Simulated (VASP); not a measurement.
Here is a VASP 6.6.1 calculation.

The input INCAR:

```
  ALGO = Normal
  EDIFF = 1E-6
  ENCUT = 840
  GGA = PE
  GGA_COMPAT = False
  ISIF = 2
  ISMEAR = -1
  LASPH = True
  LCHARG = True
  LELF = True
  LREAL = False
  LVHAR = True
  LWAVE = False
  NBANDS = 19
  NELM = 120
  PREC = Accurate
  SIGMA = 0.2
```

KPOINTS

```
k-points
0
Gamma
  6 6 6
```

The input POSCAR:

```
Mg2C
1.0
    0.0000000000      2.7109426181      2.7109426181
    2.7109426181      0.0000000000      2.7109426181
    2.7109426181      2.7109426181      0.0000000000
C Mg
1 2
Direct
    0.0000000000      0.0000000000      0.0000000000
    0.2500000000      0.2500000000      0.2500000000
    0.7500000000      0.7500000000      0.7500000000
```

Potentials or basis: VASP PAW PBE potentials, release 64 (C, Mg_sv).

The run is started by

```console
$ cat potpaw_PBE.64/C/POTCAR potpaw_PBE.64/Mg_sv/POTCAR > POTCAR
$ mpirun -np 1 vasp_std > vasp.out
```

(1) What does it give for the band gap on the k mesh?

(2) What does it give for the pressure?

Answers

(1) 0.75 eV (least direct gap 1.50 eV).

(2) 1.7 GPa.

Caveat: the structure was generated, so it needn't be the stable form of Mg2C; semilocal functionals underestimate gaps, and a narrow one can read as zero.

The PBE single point behind this (3 atoms in its input) took 31 s of wall time on one MPI rank of Intel Xeon Platinum 8488C (Sapphire Rapids). The host was shared with other jobs, which can slow a run.
